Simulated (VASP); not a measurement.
# BN (F-43m) in VASP: a series of runs

The runs below take BN through single point, with r2SCAN.

Everything below comes from runs of VASP 6.6.1. Logs are shortened: lines on timing, memory, paths and dates and some standing lists are left out, and cuts for length are marked.

## Step 1: The cell of the first run

It takes space group F-43m (No. 216, cubic). Conventional cell: a = 3.609 Å, b = 3.609 Å, c = 3.609 Å, α = 90.00°, β = 90.00°, γ = 90.00°. Within 2.1 Å of B (site symmetry -43m) lie 4 N at 1.56 Å. N (site symmetry -43m) has 4 B at 1.56 Å within 2.1 Å.

## Step 2: Single point, r2SCAN

File POSCAR:

```
BN
1.0
    0.0000000000      1.8044288008      1.8044288008
    1.8044288008      0.0000000000      1.8044288008
    1.8044288008      1.8044288008      0.0000000000
B N
1 1
Direct
    0.0000000000      0.0000000000      0.0000000000
    0.2500000000      0.2500000000      0.2500000000
```

File INCAR.step1:

```
ALGO = Normal
EDIFF = 1E-5
ENCUT = 660
GGA = PE
GGA_COMPAT = F
ISMEAR = 0
LASPH = T
LCHARG = F
LREAL = F
LWAVE = T
NBANDS = 11
NELM = 120
PREC = Accurate
SIGMA = 0.02
```

File INCAR.step2:

```
ALGO = Normal
EDIFF = 1E-6
ENCUT = 660
GGA_COMPAT = F
ISIF = 2
ISMEAR = 0
ISTART = 1
LASPH = T
LCHARG = T
LELF = T
LMIXTAU = T
LREAL = F
LVHAR = T
LWAVE = F
METAGGA = R2SCAN
NBANDS = 11
NELM = 120
PREC = Accurate
SIGMA = 0.02
```

File KPOINTS:

```
k-points
0
Gamma
  12 12 12
```

Potentials or basis: VASP PAW PBE potentials, release 64 (B, N).

Launch:

```sh
$ cat potpaw_PBE.64/B/POTCAR potpaw_PBE.64/N/POTCAR > POTCAR
$ cp INCAR.step1 INCAR
$ mpirun -np 1 vasp_std > vasp.out
$ cp INCAR.step2 INCAR
$ mpirun -np 1 vasp_std > vasp.out
```

OUTCAR:

```text
EDIFF = 1E-6
   ENCUT = 660
   ISIF = 2
   ISMEAR = 0
   ISTART = 1
   LASPH = T
   LREAL = F
   METAGGA = R2SCAN
   NELM = 120
   PREC = Accurate

 ion  position               nearest neighbor table
   1  0.000  0.000  0.000-   2 1.56   2 1.56   2 1.56   2 1.56
   2  0.250  0.250  0.250-   1 1.56   1 1.56   1 1.56   1 1.56

  LATTYP: Found a face centered cubic cell.
 ALAT       =     3.6088576016

  Lattice vectors:

 A1 = (   0.0000000000,   1.8044288008,   1.8044288008)
 A2 = (   1.8044288008,   0.0000000000,   1.8044288008)
 A3 = (   1.8044288008,   1.8044288008,   0.0000000000)

Analysis of symmetry for initial positions (statically):
=====================================================================
 Subroutine PRICEL returns:
 Original cell was already a primitive cell.

 Routine SETGRP: Setting up the symmetry group for a
 face centered cubic supercell.

 Subroutine GETGRP returns: Found 24 space group operations
 (whereof 24 operations were pure point group operations)
 out of a pool of 48 trial point group operations.

The static configuration has the point symmetry T_d .

Analysis of symmetry for dynamics (positions and initial velocities):
=====================================================================
 Subroutine PRICEL returns:
 Original cell was already a primitive cell.

 Routine SETGRP: Setting up the symmetry group for a
 face centered cubic supercell.

 Subroutine GETGRP returns: Found 24 space group operations
 (whereof 24 operations were pure point group operations)
 out of a pool of 48 trial point group operations.

The dynamic configuration has the point symmetry T_d .

 Subroutine INISYM returns: Found 24 space group operations
 (whereof 24 operations are pure point group operations),
 and found     1 'primitive' translations

----------------------------------------------------------------------------------------

                                     Primitive cell

  volume of cell :      11.7503

  direct lattice vectors                    reciprocal lattice vectors
     0.000000000  1.804428801  1.804428801    -0.277095998  0.277095998  0.277095998
     1.804428801  0.000000000  1.804428801     0.277095998 -0.277095998  0.277095998
     1.804428801  1.804428801  0.000000000     0.277095998  0.277095998 -0.277095998

  length of vectors
     2.551847682  2.551847682  2.551847682     0.479944348  0.479944348  0.479944348

  position of ions in fractional coordinates (direct lattice)
     0.000000000  0.000000000  0.000000000
     0.250000000  0.250000000  0.250000000

  ion indices of the primitive-cell ions
   primitive index   ion index
                 1           1
                 2           2

----------------------------------------------------------------------------------------

 KPOINTS: k-points

Automatic generation of k-mesh.
 Grid dimensions read from file:
 generate k-points for:   12   12   12

 Generating k-lattice:

  Cartesian coordinates                     Fractional coordinates (reciprocal lattice)
    -0.023091333  0.023091333  0.023091333     0.083333333  0.000000000  0.000000000
     0.023091333 -0.023091333  0.023091333     0.000000000  0.083333333  0.000000000
     0.023091333  0.023091333 -0.023091333     0.000000000  0.000000000  0.083333333

  Length of vectors
     0.039995362  0.039995362  0.039995362

  Shift w.r.t. Gamma in fractional coordinates (k-lattice)
     0.000000000  0.000000000  0.000000000

 Subroutine IBZKPT returns following result:
 ===========================================

 Found     72 irreducible k-points:

 Following reciprocal coordinates:
            Coordinates               Weight
  0.000000  0.000000  0.000000      1.000000
  0.083333  0.000000  0.000000      8.000000
  0.166667  0.000000  0.000000      8.000000
  0.250000  0.000000  0.000000      8.000000
  0.333333  0.000000  0.000000      8.000000
  0.416667  0.000000  0.000000      8.000000
[... 16 lines left out ...]
  0.500000  0.166667  0.000000     24.000000
 -0.416667  0.166667  0.000000     24.000000
 [... further k-points ...]
   k-points           NKPTS =     72   k-points in BZ     NKDIM =     72   number of bands    NBANDS=     11
   number of dos      NEDOS =    301   number of ions     NIONS =      2
   total plane-waves  NPLWV =  13824
   dimension x,y,z NGX =    24 NGY =   24 NGZ =   24
   dimension x,y,z NGXF=    48 NGYF=   48 NGZF=   48
   ions per type =               1   1
   NGX,Y,Z   is equivalent  to a cutoff of  15.64, 15.64, 15.64 a.u.
   NGXF,Y,Z  is equivalent  to a cutoff of  31.27, 31.27, 31.27 a.u.
 SYSTEM =  unknown system
   PREC   = accura    normal or accurate (medium, high low for compatibility)
   ISTART =      1    job   : 0-new  1-cont  2-samecut
   ICHARG =      0    charge: 1-file 2-atom 10-const
   ISPIN  =      1    spin polarized calculation?
   LNONCOLLINEAR =      F non collinear calculations
   LSORBIT =      F    spin-orbit coupling
   LASPH  =      T    aspherical Exc in radial PAW
   ENCUT  =  660.0 eV  48.51 Ry    6.96 a.u.   5.35  5.35  5.35*2*pi/ulx,y,z
   NELM   =    120;   NELMIN=  2; NELMDL=  0     # of ELM steps
   EDIFF  = 0.1E-05   stopping-criterion for ELM
   LREAL  =      F    real-space projection
   EDIFFG = 0.1E-04   stopping-criterion for IOM
   NSW    =      0    number of steps for IOM
   IBRION =     -1    ionic relax: 0-MD 1-quasi-New 2-CG
   NFREE  =      0    steps in history (QN), initial steepest desc. (CG)
   ISIF   =      2    stress and relaxation
   ISYM   =      2    0-nonsym 1-usesym 2-fastsym
   POTIM  = 0.5000    time-step for ionic-motion
   TEBEG  =    0.0;   TEEND  =   0.0 temperature during run
   PSTRESS=    0.0 pullay stress
   NELECT =       8.0000    total number of electrons
   NUPDOWN=      -1.0000    fix difference up-down
   EMIN   =  10.00;   EMAX   =-10.00  energy-range for DOS
   EFERMI =   0.00;   METHOD = LEGACY
   ISMEAR =     0;   SIGMA  =   0.02  broadening in eV -4-tet -1-fermi 0-gaus
   EFERMI_NEDOS =   21; number of points for ismear=-14 and -15
   IALGO  =     38    algorithm
   IMIX   =      4    mixing-type and parameters
     AMIX     =   0.40;   BMIX     =  1.00
     AMIX_MAG =   1.60;   BMIX_MAG =  1.00
  volume/ion in A,a.u.               =       5.88        39.65
  Fermi-wavevector in a.u.,A,eV,Ry     =   1.440196  2.721577 28.220740  2.074166
  Thomas-Fermi vector in A             =   2.558967
   LORBIT       =      0    0 simple, 1 ext, 2 COOP (PROOUT), +10 PAW based schemes
   METAGGA = R2SCAN    functional components
   LHFCALC =     F    Hartree Fock is set to
   AEXX    =    0.0000 exact exchange contribution
   IVDW    =     0    specifies the selected vdW correction
   LEPSILON=     F    determine dielectric tensor
   LRPA    =     F    only Hartree local field effects (RPA)
 non-spin polarized calculation
 Gauss-broadening in eV      SIGMA  =   0.02
  energy-cutoff  :      660.00
  volume of cell :       11.75
 maximum number of plane-waves:       464
 NGX is ok and might be reduce to    24

 number of electron       8.0000000 magnetization

 Free energy of the ion-electron system (eV)
  ---------------------------------------------------
  ext. energy  EPLUGINS =         0.00000000
  ---------------------------------------------------
  free energy    TOTEN  =       -19.17469341 eV

  energy without entropy =      -19.17469341  energy(sigma->0) =      -19.17469341

 E-fermi :   7.5545     XC(G=0): -13.6730

 val. band max:        7.3044417534   @ k =   0.0000   0.0000   0.0000
 cond. band min:      12.2873876714   @ k =   0.5000   0.5000   0.0000
 fundamental gap:      4.9829459181
 Fermi energy:         7.5545240028

 k-point     1 :       0.0000    0.0000    0.0000
  band No.  band energies     occupation
      1     -14.0457      2.00000
      2       7.3044      2.00000
      3       7.3044      2.00000
      4       7.3044      2.00000
      5      16.8558      0.00000
      6      16.8558      0.00000
      7      16.8558      0.00000
      8      18.4560      0.00000
      9      33.5389      0.00000
     10      36.1092      0.00000
     11      36.1092      0.00000

 k-point     2 :       0.0833    0.0000    0.0000
  band No.  band energies     occupation
      1     -13.8701      2.00000
      2       6.3487      2.00000
      3       7.1172      2.00000
      4       7.1172      2.00000
      5      17.0853      0.00000
      6      17.1451      0.00000
      7      17.1451      0.00000
      8      19.0430      0.00000
      9      33.3288      0.00000
     10      33.9875      0.00000
     11      33.9875      0.00000

 k-point     3 :       0.1667    0.0000    0.0000
  band No.  band energies     occupation
      1     -13.3503      2.00000
      2       4.1472      2.00000
      3       6.6601      2.00000
      4       6.6601      2.00000
      5      17.4075      0.00000
      6      17.8170      0.00000
      7      17.8170      0.00000
      8      20.4631      0.00000
      9      32.3785      0.00000
     10      32.3785      0.00000
     11      32.7456      0.00000

 k-point     4 :       0.2500    0.0000    0.0000
  band No.  band energies     occupation
      1     -12.5124      2.00000
      2       1.5646      2.00000
      3       6.1304      2.00000
      4       6.1304      2.00000
      5      17.6971      0.00000
      6      18.4530      0.00000
      7      18.4530      0.00000
      8      21.9131      0.00000
      9      31.9867      0.00000
     10      31.9867      0.00000
     11      32.1677      0.00000

 k-point     5 :       0.3333    0.0000    0.0000
  band No.  band energies     occupation
      1     -11.4268      2.00000
      2      -0.9272      2.00000
      3       5.6772      2.00000
      4       5.6772      2.00000
      5      17.9421      0.00000
      6      18.7669      0.00000
      7      18.7669      0.00000
      8      22.9719      0.00000
      9      31.9511      0.00000
     10      32.8828      0.00000
     11      32.8828      0.00000
[... 211 lines left out ...]
 k-point    21 :       0.3333    0.1667    0.0000
  band No.  band energies     occupation
      1     -11.5964      2.00000
      2       0.9240      2.00000
      3       4.4143      2.00000
      4       4.6995      2.00000
      5      16.0966      0.00000
      6      20.4884      0.00000
      7      21.0229      0.00000
      8      21.0758      0.00000
      9      28.0002      0.00000
     10      35.3490      0.00000
     11      36.7368      0.00000

 k-point    22 :       0.4167    0.1667    0.0000
  band No.  band energies     occupation
      1     -10.5045      2.00000
      2      -1.2471      2.00000
      3       4.0209      2.00000
      4       4.2211      2.00000
      5      16.5052      0.00000
      6      20.6139      0.00000
      7      21.1481      0.00000
      8      22.0594      0.00000
      9      29.0336      0.00000
     10      35.1126      0.00000
     11      37.1627      0.00000

 k-point    23 :       0.5000    0.1667    0.0000
  band No.  band energies     occupation
      1      -9.5300      2.00000
      2      -2.8398      2.00000
      3       3.4078      2.00000
      4       4.2966      2.00000
      5      16.8644      0.00000
      6      20.5352      0.00000
      7      20.8736      0.00000
      8      23.4983      0.00000
      9      29.4373      0.00000
     10      35.3438      0.00000
     11      36.3885      0.00000

 k-point    24 :      -0.4167    0.1667    0.0000
  band No.  band energies     occupation
      1      -9.3474      2.00000
      2      -3.1089      2.00000
      3       2.9881      2.00000
      4       4.6261      2.00000
      5      17.3356      0.00000
      6      20.3850      0.00000
      7      20.4508      0.00000
      8      24.1904      0.00000
      9      29.7291      0.00000
     10      33.9416      0.00000
     11      35.6502      0.00000

 [... further k-points ...]

------------------------ aborting loop because EDIFF is reached ----------------------------------------

  FORCE on cell =-STRESS in cart. coord.  units (eV):
  Direction    XX          YY          ZZ          XY          YZ          ZX
  --------------------------------------------------------------------------------------
  -------------------------------------------------------------------------------------
  Total        0.1079544      0.1079544      0.1079544     -0.0000000      0.0000000      0.0000000
  in kB       14.7197936     14.7197936     14.7197936     -0.0000000      0.0000000      0.0000000
  external PRESSURE =      14.7197936 kB  Pullay stress =       0.0000000 kB

 VOLUME and BASIS-vectors are now :
 -----------------------------------------------------------------------------
  energy-cutoff  :      660.00
  volume of cell :       11.75
      direct lattice vectors                 reciprocal lattice vectors
     0.000000000  1.804428801  1.804428801    -0.277095998  0.277095998  0.277095998
     1.804428801  0.000000000  1.804428801     0.277095998 -0.277095998  0.277095998
     1.804428801  1.804428801  0.000000000     0.277095998  0.277095998 -0.277095998

 POSITION                                       TOTAL-FORCE (eV/Angst)
 -----------------------------------------------------------------------------------
      0.00000      0.00000      0.00000        -0.000000     -0.000000     -0.000000
      0.90221      0.90221      0.90221         0.000000      0.000000      0.000000
 -----------------------------------------------------------------------------------
    total drift:                                0.000000      0.000000      0.000000

  FREE ENERGIE OF THE ION-ELECTRON SYSTEM (eV)
  ---------------------------------------------------
  free  energy   TOTEN  =       -19.1746934095 eV

  energy  without entropy=      -19.1746934095  energy(sigma->0) =      -19.17469341
```

It took 91 s on 1 thread of Intel Xeon 8481C, shared host; peak memory 0.14 GiB.

Results:

```
Free energy            : -19.1747 eV
Pressure               : 1.5 GPa
Band gap on the k mesh : 4.98 eV (least direct gap 9.55 eV)
```

Caveat: the PAW data sets were made with another functional, which shifts forces and pressure a little. A k mesh can miss the band edges.

(Part 1 of 2 ends here.)
